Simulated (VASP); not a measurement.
Input of a VASP 6.6.1 run:

INCAR

```
SYSTEM = InSe2
ALGO = Normal
EDIFF = 1E-6
ENCUT = 500
GGA = PE
GGA_COMPAT = .False.
ISIF = 2
ISMEAR = 0
LASPH = .True.
LCHARG = .False.
LREAL = .False.
LWAVE = .False.
NBANDS = 34
NELM = 120
PREC = Accurate
SIGMA = 0.15
```

Contents of KPOINTS:

```
k-points
0
Gamma
  12 12 6
  0 0 0
```

Contents of POSCAR:

```
InSe2
1.0
    3.7481852143      0.0000000000      0.0000000000
    0.0000000000      3.7481852143      0.0000000000
    0.0000000000      0.0000000000     10.4664323925
In Se
2 4
Direct
    0.0000000000      0.5000000000      0.7035891433
    0.5000000000      0.0000000000      0.2964108567
    0.0000000000      0.5000000000      0.3657763741
    0.5000000000      0.0000000000      0.6342236259
    0.0000000000      0.0000000000      0.0000000000
    0.5000000000      0.5000000000      0.0000000000
```

Potentials or basis: VASP PAW PBE potentials, release 64 (In_d, Se).

Run with:

```sh
$ cat potpaw_PBE.64/In_d/POTCAR potpaw_PBE.64/Se/POTCAR > POTCAR
$ mpirun -np 1 vasp_std > vasp.out
```

Problem. What does it give for the pressure?

Solution. 4.1 GPa.

Problem. Estimate the largest force.

Solution. 0.357 eV/Å.

Stress tensor (GPa, compression positive):
```
 7.07  0.00  0.00
 0.00  7.07  0.00
 0.00  0.00 -1.76
```

Caveat: the stress differs along the axes, from -2 to 7 GPa.

Run time: the PBE single point behind this (6 atoms in its input) took 8 min of wall time on one MPI rank of virtual AMD Turin. The host was shared with other jobs.
